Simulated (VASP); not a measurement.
# Al (Fm-3m) in VASP: single point with PBEsol+D4

Aim: the single point of Al with PBEsol+D4.

All numbers are computed with VASP 6.6.1; they aren't measurements. Logs are shortened: lines on timing, memory, paths and dates and some standing lists are left out, and cuts for length are marked.

### 1 The cell of the first run

It takes space group Fm-3m (No. 225, cubic). The conventional cell has a = 3.983 Å, b = 3.983 Å, c = 3.983 Å, α = 90.00°, β = 90.00°, γ = 90.00°. Al (site symmetry m-3m) has 12 Al at 2.82 Å within 3.7 Å.

### 2 Single point, PBEsol+D4

File INCAR:

```
SYSTEM = Al
PREC = Accurate
ENCUT = 500
EDIFF = 1E-6
ISMEAR = 0
SIGMA = 0.1
LREAL = .FALSE.
LASPH = .TRUE.
NELM = 120
ALGO = Normal
ISIF = 2
LWAVE = .FALSE.
LCHARG = .FALSE.
GGA = PS
IVDW = 13
NBANDS = 8
GGA_COMPAT = .FALSE.
```

File KPOINTS:

```
regular mesh
0
G
  18 18 18
  0 0 0
```

File POSCAR:

```
Al
1.0
    0.0000000000      1.9917186264      1.9917186264
    1.9917186264      0.0000000000      1.9917186264
    1.9917186264      1.9917186264      0.0000000000
Al
1
Direct
    0.0000000000      0.0000000000      0.0000000000
```

Potentials or basis: VASP PAW PBE potentials, release 64 (Al).

The run is started by

```sh
$ cat potpaw_PBE.64/Al/POTCAR > POTCAR
$ mpirun -np 1 vasp_std > vasp.out
```

OUTCAR:

```text
SYSTEM = Al
   PREC = Accurate
   ENCUT = 500
   EDIFF = 1E-6
   ISMEAR = 0
   LREAL = .FALSE.
   LASPH = .TRUE.
   NELM = 120
   ISIF = 2
   GGA = PS
   IVDW = 13

 ion  position               nearest neighbor table
   1  0.000  0.000  0.000-

  LATTYP: Found a face centered cubic cell.
 ALAT       =     3.9834372528

  Lattice vectors:

 A1 = (   0.0000000000,   1.9917186264,   1.9917186264)
 A2 = (   1.9917186264,   0.0000000000,   1.9917186264)
 A3 = (   1.9917186264,   1.9917186264,   0.0000000000)

Analysis of symmetry for initial positions (statically):
=====================================================================
 Subroutine PRICEL returns:
 Original cell was already a primitive cell.

 Routine SETGRP: Setting up the symmetry group for a
 face centered cubic supercell.

 Subroutine GETGRP returns: Found 48 space group operations
 (whereof 48 operations were pure point group operations)
 out of a pool of 48 trial point group operations.

The static configuration has the point symmetry O_h .

Analysis of symmetry for dynamics (positions and initial velocities):
=====================================================================
 Subroutine PRICEL returns:
 Original cell was already a primitive cell.

 Routine SETGRP: Setting up the symmetry group for a
 face centered cubic supercell.

 Subroutine GETGRP returns: Found 48 space group operations
 (whereof 48 operations were pure point group operations)
 out of a pool of 48 trial point group operations.

The dynamic configuration has the point symmetry O_h .

 Subroutine INISYM returns: Found 48 space group operations
 (whereof 48 operations are pure point group operations),
 and found     1 'primitive' translations

----------------------------------------------------------------------------------------

                                     Primitive cell

  volume of cell :      15.8021

  direct lattice vectors                    reciprocal lattice vectors
     0.000000000  1.991718626  1.991718626    -0.251039476  0.251039476  0.251039476
     1.991718626  0.000000000  1.991718626     0.251039476 -0.251039476  0.251039476
     1.991718626  1.991718626  0.000000000     0.251039476  0.251039476 -0.251039476

  length of vectors
     2.816715494  2.816715494  2.816715494     0.434813127  0.434813127  0.434813127

  position of ions in fractional coordinates (direct lattice)
     0.000000000  0.000000000  0.000000000

  ion indices of the primitive-cell ions
   primitive index   ion index
                 1           1

----------------------------------------------------------------------------------------

 KPOINTS: regular mesh

Automatic generation of k-mesh.
 Grid dimensions read from file:
 generate k-points for:   18   18   18

 Generating k-lattice:

  Cartesian coordinates                     Fractional coordinates (reciprocal lattice)
    -0.013946638  0.013946638  0.013946638     0.055555556  0.000000000  0.000000000
     0.013946638 -0.013946638  0.013946638     0.000000000  0.055555556  0.000000000
     0.013946638  0.013946638 -0.013946638     0.000000000  0.000000000  0.055555556

  Length of vectors
     0.024156285  0.024156285  0.024156285

  Shift w.r.t. Gamma in fractional coordinates (k-lattice)
     0.000000000  0.000000000  0.000000000

 Subroutine IBZKPT returns following result:
 ===========================================

 Found    195 irreducible k-points:

 Following reciprocal coordinates:
            Coordinates               Weight
  0.000000  0.000000  0.000000      1.000000
  0.055556  0.000000  0.000000      8.000000
  0.111111  0.000000  0.000000      8.000000
  0.166667  0.000000  0.000000      8.000000
  0.222222  0.000000  0.000000      8.000000
  0.277778  0.000000  0.000000      8.000000
[... 16 lines left out ...]
 -0.277778  0.055556  0.000000     24.000000
 -0.222222  0.055556  0.000000     24.000000
 [... further k-points ...]
   k-points           NKPTS =    195   k-points in BZ     NKDIM =    195   number of bands    NBANDS=      8
   number of dos      NEDOS =    301   number of ions     NIONS =      1
   total plane-waves  NPLWV =  13824
   dimension x,y,z NGX =    24 NGY =   24 NGZ =   24
   dimension x,y,z NGXF=    48 NGYF=   48 NGZF=   48
   ions per type =               1
   NGX,Y,Z   is equivalent  to a cutoff of  14.17, 14.17, 14.17 a.u.
   NGXF,Y,Z  is equivalent  to a cutoff of  28.33, 28.33, 28.33 a.u.
 SYSTEM =  Al
   PREC   = accura    normal or accurate (medium, high low for compatibility)
   ISTART =      0    job   : 0-new  1-cont  2-samecut
   ICHARG =      2    charge: 1-file 2-atom 10-const
   ISPIN  =      1    spin polarized calculation?
   LNONCOLLINEAR =      F non collinear calculations
   LSORBIT =      F    spin-orbit coupling
   LASPH  =      T    aspherical Exc in radial PAW
   ENCUT  =  500.0 eV  36.75 Ry    6.06 a.u.   5.14  5.14  5.14*2*pi/ulx,y,z
   NELM   =    120;   NELMIN=  2; NELMDL= -5     # of ELM steps
   EDIFF  = 0.1E-05   stopping-criterion for ELM
   LREAL  =      F    real-space projection
   EDIFFG = 0.1E-04   stopping-criterion for IOM
   NSW    =      0    number of steps for IOM
   IBRION =     -1    ionic relax: 0-MD 1-quasi-New 2-CG
   NFREE  =      0    steps in history (QN), initial steepest desc. (CG)
   ISIF   =      2    stress and relaxation
   ISYM   =      2    0-nonsym 1-usesym 2-fastsym
   POTIM  = 0.5000    time-step for ionic-motion
   TEBEG  =    0.0;   TEEND  =   0.0 temperature during run
   PSTRESS=    0.0 pullay stress
   NELECT =       3.0000    total number of electrons
   NUPDOWN=      -1.0000    fix difference up-down
   EMIN   =  10.00;   EMAX   =-10.00  energy-range for DOS
   EFERMI =   0.00;   METHOD = LEGACY
   ISMEAR =     0;   SIGMA  =   0.10  broadening in eV -4-tet -1-fermi 0-gaus
   EFERMI_NEDOS =   21; number of points for ismear=-14 and -15
   IALGO  =     38    algorithm
   IMIX   =      4    mixing-type and parameters
     AMIX     =   0.40;   BMIX     =  1.00
     AMIX_MAG =   1.60;   BMIX_MAG =  1.00
  volume/ion in A,a.u.               =      15.80       106.64
  Fermi-wavevector in a.u.,A,eV,Ry     =   0.940901  1.778045 12.045166  0.885295
  Thomas-Fermi vector in A             =   2.068359
   LORBIT       =      0    0 simple, 1 ext, 2 COOP (PROOUT), +10 PAW based schemes
   GGA     = PS    functional components
   LHFCALC =     F    Hartree Fock is set to
   AEXX    =    0.0000 exact exchange contribution
   IVDW    =    13    specifies the selected vdW correction
   LEPSILON=     F    determine dielectric tensor
   LRPA    =     F    only Hartree local field effects (RPA)
 non-spin polarized calculation
 Gauss-broadening in eV      SIGMA  =   0.10
  energy-cutoff  :      500.00
  volume of cell :       15.80
 maximum number of plane-waves:       412
 NGX is ok and might be reduce to    24

 number of electron       3.0000000 magnetization

 Free energy of the ion-electron system (eV)
  ---------------------------------------------------
  ext. energy  EPLUGINS =         0.00000000
  ---------------------------------------------------
  free energy    TOTEN  =        -4.08816338 eV

  energy without entropy =       -4.08522893  energy(sigma->0) =       -4.08669616

 E-fermi :   8.3998     XC(G=0): -10.4154

 val. band max:        8.3761939640   @ k =   0.5000   0.4444   0.0556
 cond. band min:       8.4001284606   @ k =  -0.4444   0.3333   0.1111
 fundamental gap:      0.0239344966
 Fermi energy:         8.3998431609

 k-point     1 :       0.0000    0.0000    0.0000
  band No.  band energies     occupation
      1      -3.0244      2.00000
      2      21.2430      0.00000
      3      21.2430      0.00000
      4      21.2430      0.00000
      5      23.0675      0.00000
      6      23.0675      0.00000
      7      23.0675      0.00000
      8      25.2100      0.00000

 k-point     2 :       0.0556    0.0000    0.0000
  band No.  band energies     occupation
      1      -2.9380      2.00000
      2      19.7537      0.00000
      3      20.9691      0.00000
      4      20.9691      0.00000
      5      23.4779      0.00000
      6      23.4779      0.00000
      7      23.5763      0.00000
      8      26.1295      0.00000

 k-point     3 :       0.1111    0.0000    0.0000
  band No.  band energies     occupation
      1      -2.6794      2.00000
      2      17.4924      0.00000
      3      20.4845      0.00000
      4      20.4845      0.00000
      5      23.6022      0.00000
      6      24.3464      0.00000
      7      24.3464      0.00000
      8      26.7016      0.00000

 k-point     4 :       0.1667    0.0000    0.0000
  band No.  band energies     occupation
      1      -2.2494      2.00000
      2      15.2059      0.00000
      3      20.0479      0.00000
      4      20.0479      0.00000
      5      23.4184      0.00000
      6      24.9503      0.00000
      7      24.9503      0.00000
      8      26.0421      0.00000

 k-point     5 :       0.2222    0.0000    0.0000
  band No.  band energies     occupation
      1      -1.6498      2.00000
      2      12.9948      0.00000
      3      19.7232      0.00000
      4      19.7232      0.00000
      5      23.2321      0.00000
      6      24.0798      0.00000
      7      24.0798      0.00000
      8      27.0738      0.00000
[... 177 lines left out ...]
 k-point    22 :      -0.3333    0.0556    0.0000
  band No.  band energies     occupation
      1       0.4702      2.00000
      2       8.3530      1.49243
      3      17.7637      0.00000
      4      20.6919      0.00000
      5      20.7736      0.00000
      6      22.2343      0.00000
      7      23.8238      0.00000
      8      26.7664      0.00000

 k-point    23 :      -0.2778    0.0556    0.0000
  band No.  band energies     occupation
      1      -0.5150      2.00000
      2      10.2829      0.00000
      3      17.7826      0.00000
      4      20.7320      0.00000
      5      21.6315      0.00000
      6      23.1124      0.00000
      7      23.7835      0.00000
      8      27.5759      0.00000

 k-point    24 :      -0.2222    0.0556    0.0000
  band No.  band energies     occupation
      1      -1.3368      2.00000
      2      12.3384      0.00000
      3      17.9481      0.00000
      4      20.8643      0.00000
      5      22.6549      0.00000
      6      23.7540      0.00000
      7      24.2106      0.00000
      8      26.4438      0.00000

 [... further k-points ...]

------------------------ aborting loop because EDIFF is reached ----------------------------------------

  DFT-D4 for vdW energy calculation

  Edisp (eV):   -0.20842

  FORCE on cell =-STRESS in cart. coord.  units (eV):
  Direction    XX          YY          ZZ          XY          YZ          ZX
  --------------------------------------------------------------------------------------
  -------------------------------------------------------------------------------------
  Total       0.00891     0.00891     0.00891     0.00000    -0.00000     0.00000
  in kB       0.90388     0.90388     0.90388     0.00000    -0.00000     0.00000
  external pressure =        0.90 kB  Pullay stress =        0.00 kB

 VOLUME and BASIS-vectors are now :
 -----------------------------------------------------------------------------
  energy-cutoff  :      500.00
  volume of cell :       15.80
      direct lattice vectors                 reciprocal lattice vectors
     0.000000000  1.991718626  1.991718626    -0.251039476  0.251039476  0.251039476
     1.991718626  0.000000000  1.991718626     0.251039476 -0.251039476  0.251039476
     1.991718626  1.991718626  0.000000000     0.251039476  0.251039476 -0.251039476

 POSITION                                       TOTAL-FORCE (eV/Angst)
 -----------------------------------------------------------------------------------
      0.00000      0.00000      0.00000         0.000000      0.000000      0.000000
 -----------------------------------------------------------------------------------
    total drift:                               -0.000000      0.000000      0.000000

  FREE ENERGIE OF THE ION-ELECTRON SYSTEM (eV)
  ---------------------------------------------------
  free  energy   TOTEN  =        -4.2965881214 eV

  energy  without entropy=       -4.2936536706  energy(sigma->0) =       -4.29512090
```

Run time: 12 s. Hardware: 1 thread of Intel Xeon 8481C, shared host; peak memory 0.14 GiB.

What came out:

| Property | Result |
| --- | --- |
| Free energy | -4.2966 eV |
| Pressure | 0.1 GPa |
| Band gap on the k mesh | zero (an odd number of electrons rules out a gap without spin polarisation) |
| Dispersion energy per atom | -0.208 eV |

Levels at points of the mesh, in eV from the Fermi level:
| k point | band 1 | band 2 | band 3 | band 4 | band 5 | band 6 |
| --- | --- | --- | --- | --- | --- | --- |
| (0.00, 0.00, 0.00) | -11.42 | 12.84 | 12.84 | 12.84 | 14.67 | 14.67 |
| (0.50, 0.00, 0.00) | -4.76 | -4.43 | 11.64 | 11.64 | 11.87 | 11.87 |
| (0.50, 0.50, 0.00) | -3.02 | -1.61 | 5.27 | 5.80 | 5.80 | 9.48 |

Caveat: the PAW data sets were made with another functional, which shifts forces and pressure a little.

The gap in the log of VASP goes by the Fermi energy; the results here count the filled bands.